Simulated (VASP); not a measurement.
The system is Ag.

```
CELL_PARAMETERS angstrom
2.75145 0.00000 0.00000
0.00000 2.75145 0.00000
0.00000 0.00000 2.75145
ATOMIC_POSITIONS crystal
Ag 0.00000 0.00000 0.00000
```

This isn't the form of Ag at room conditions, which is fcc.

Program: VASP 6.6.1. Alike in all runs: cell as given; k mesh 12 × 12 × 12; cutoff (eV) 520; smearing fermi-dirac 0.05 eV.

Order these runs on this cell by their pressure, lowest first.
A. level PBEsol; potentials or basis VASP PAW PBE potentials, release 64 (Ag); spin off
B. level r2SCAN; potentials or basis VASP PAW PBE potentials, release 64 (Ag); spin off
C. level LDA; potentials or basis VASP PAW LDA potentials, release 64 (Ag); spin off
D. level PBE; potentials or basis VASP PAW PBE potentials, release 64 (Ag); spin non-collinear, zero start, SOC

C (-8.6 GPa), A (-5.3 GPa), B (-2.6 GPa), D (-0.2 GPa).

Caveats: the cell stands under tension (at least some runs); the PAW data sets were made with another functional, which shifts forces and pressure a little (at least some runs).

Time and hardware: 4 timed runs behind this took 10 to 61 s of wall time each, on one MPI rank of Intel Xeon Platinum 8375C (Ice Lake). For example: PBEsol single point, 11 s. Launch command of the longest: `mpirun -np 1 vasp_ncl > vasp.out`. The hosts were shared with other jobs, which can slow a run.
